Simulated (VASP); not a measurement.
Set up this calculation in VASP 6.6.1, as the native input.

```
Task                   : single point
Functional             : PBE
Potentials or basis    : VASP PAW PBE potentials, release 64 (Mg, S)
Cutoff                 : 600 eV
k mesh                 : 6 × 6 × 6
Occupations            : gaussian, width 0.02 eV
Spin                   : no spin polarisation
Dipole correction      : no
Further INCAR settings : ALGO = Normal; EDIFF = 1e-06; NBANDS = 16
```

The structure of MgS lies in POSCAR:

```
MgS
1.0
    3.6978439483      0.0000000000      0.0000000000
    0.0000000000      3.6978439483      0.0000000000
    0.0000000000      0.0000000000      5.2295410552
Mg S
2 2
Direct
    0.0000000000      0.0000000000      0.0000000000
    0.5000000000      0.5000000000      0.5000000000
    0.5000000000      0.5000000000      0.0000000000
    0.0000000000      0.0000000000      0.5000000000
```

These files were run (other wordings do the same):

INCAR

```
PREC = Accurate
ENCUT = 600
EDIFF = 1E-6
ISMEAR = 0
SIGMA = 0.02
LREAL = False
LASPH = True
NELM = 120
ALGO = Normal
ISIF = 2
LWAVE = False
LCHARG = False
GGA = PE
NBANDS = 16
GGA_COMPAT = False
```

KPOINTS

```
regular mesh
0
Gamma
  6 6 6
```

Potentials or basis: VASP PAW PBE potentials, release 64 (Mg, S).

Run with:

```bash
$ cat potpaw_PBE.64/Mg/POTCAR potpaw_PBE.64/S/POTCAR > POTCAR
$ mpirun -np 1 vasp_std > vasp.out
```

It gave:

```json
{"Pressure": "-0.3 GPa", "Band gap on the k mesh": "2.74 eV"}
```

It took 32 s on 1 thread of Intel(R) Xeon(R) Platinum 8488C (Sapphire Rapids), on a shared host, peak memory 0.21 GiB.
